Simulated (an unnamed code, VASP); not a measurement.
**Two plane-wave programs on Lu**

```
Lu
1.0
     3.24945    0.00000    0.00000
     0.00000    3.24945    0.00000
     0.00000    0.00000    3.24945
Lu
1
Direct
  0.00000 0.00000 0.00000
```

Alike in both runs: task single point; functional PBE; k mesh 11 × 11 × 11; occupations fermi-dirac, width 0.1 eV; no spin polarisation.

|  | VASP | unnamed code |
| --- | --- | --- |
| version | VASP 6.6.1 | unnamed code |
| potentials or method | VASP PAW PBE potentials, release 64 (Lu) | plane waves (420 eV) with PAW, scalar-relativistic |
| plane-wave cutoff (eV) | 520 | 420 |
| valence electrons in the cell | 25 | 25 |

```csv
,VASP,unnamed code,unnamed code less VASP
pressure (GPa),-1.0,-1.2,-0.10
```

With one functional, cell and mesh, what is left measures potentials, basis and numerics.

Neither program's run includes spin-orbit coupling.

Time and hardware:

- unnamed code: 3.8 s of wall time on 1 thread of an Intel Xeon Platinum 8259CL (Skylake/Cascade Lake), started by `dft run input.yaml --threads 1 --pin off --max-ram 3584MiB --backend cpu --events-out ev --progress --plain --runs-dir out`.

Each run was timed once on a host shared with other jobs, which can slow it. A time includes anything else that the run computed. The unnamed code was a development build.
